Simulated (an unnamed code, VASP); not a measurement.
# One calculation of ScCuC4N4, two programs

```xyz
10
Lattice="6.1428 0.0000 0.0000 0.0000 6.1428 0.0000 0.0000 0.0000 6.1428" Properties=species:S:1:pos:R:3 pbc="T T T"
Sc    0.0000    0.0000    0.0000
Cu    3.0714    3.0714    3.0714
C     1.2803    1.2803    1.2803
C     1.2803    4.8625    4.8625
C     4.8625    1.2803    4.8625
C     4.8625    4.8625    1.2803
N     1.9550    1.9550    1.9550
N     1.9550    4.1878    4.1878
N     4.1878    1.9550    4.1878
N     4.1878    4.1878    1.9550
```

Alike in both runs: functional PBE; k mesh 4 × 4 × 4; occupations gaussian, width 0.1 eV; collinear spin.

The unnamed code relaxed the structure, and its values are those at the end. VASP's run is a single point on that final structure, the one shown.

|  | VASP | unnamed code |
| --- | --- | --- |
| version | VASP 6.6.1 | unnamed code |
| potentials or method | VASP PAW PBE potentials, release 64 (Sc_sv, Cu, C, N) | scalar-relativistic, plane waves, PAW |
| plane-wave cutoff (eV) | 520 | 420 |
| valence electrons in the cell | 58 | 66 |

|  | VASP | unnamed code | unnamed code less VASP |
| --- | --- | --- | --- |
| gap on the k mesh at the Fermi level (eV) | 1.67 | 1.67 | -0.001 |
| least direct gap on the mesh (eV) | 1.69 | 1.69 | 0.000 |
| pressure (GPa) | 0.7 | 0.2 | -0.44 |
| rms of the force components (eV/Å) | 0.183 | 0.003 | -0.1806 |
| net moment per atom (μB) | 0.00 | 0.00 | 0.000 |

One of these differences is far larger than is usual between the two programs; its cause wasn't traced. VASP's potentials hold 58 valence electrons a cell and the unnamed code's 66, so a difference there can come from the potentials and not from the codes. The unnamed code's warnings: seeded moment not kept.

Noted on VASP's run: the standard files for N, O and F lose accuracy on very short bonds.

Run times:

|  | unnamed code | VASP |
| --- | --- | --- |
| wall time | 76 s | not given |
| run on | 1 thread | 1 core |
| processor | Intel Xeon Platinum 8488C (Sapphire Rapids) | Intel Xeon 6975P-C (Granite Rapids) |
| launch command | `dft run input.yaml --threads 1 --pin off --max-ram 2560MiB --backend cpu --events-out ev --progress --plain --runs-dir out` | `mpirun -np 1 vasp_std > vasp.out` |

Each run was timed once on a host shared with other jobs, which can slow it. The unnamed code's time covers its whole relaxation, of 5 steps. The unnamed code was a development build. These times show the scale of the cost.
